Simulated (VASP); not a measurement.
Sc2Mo: single point with PBE

The system is Sc2Mo.

```xyz
3
Lattice="0.0000 3.8498 3.8498 3.8498 0.0000 3.8498 3.8498 3.8498 0.0000" Properties=species:S:1:pos:R:3 pbc="T T T"
Sc    1.9249    1.9249    1.9249
Sc    5.7747    5.7747    5.7747
Mo    3.8498    3.8498    3.8498
```

The cell was generated, and may not be a known phase.

```
Program                : VASP 6.6.1
Task                   : single point
Functional             : PBE
Potentials or basis    : VASP PAW PBE potentials, release 64 (Sc_sv, Mo_sv)
Cutoff                 : 520 eV
k mesh                 : 4 × 4 × 4
Occupations            : gaussian, width 0.1 eV
Spin                   : no spin polarisation
Dipole correction      : no
Further INCAR settings : ALGO = Normal; EDIFF = 1e-06; NBANDS = 25
```

| Item | Value |
| --- | --- |
| Pressure | -13.5 GPa |
| Band gap on the k mesh | zero (bands 18 and 19 overlap by 0.28 eV) |

Levels at points of the mesh, in eV from the Fermi level:
```csv
k point,band 16,band 17,band 18,band 19,band 20,band 21
"(0.00, 0.00, 0.00)",-0.32,-0.32,-0.32,0.35,0.35,0.35
"(0.50, 0.00, 0.00)",-0.47,-0.35,-0.08,-0.08,0.67,0.67
"(0.50, 0.50, 0.00)",-0.83,-0.15,-0.15,0.53,0.71,1.20
```

Wall time 33 s on 1 thread of Intel Xeon 8481C, with other jobs on the host, peak memory 0.24 GiB.

Caveat: the cell stands under tension.
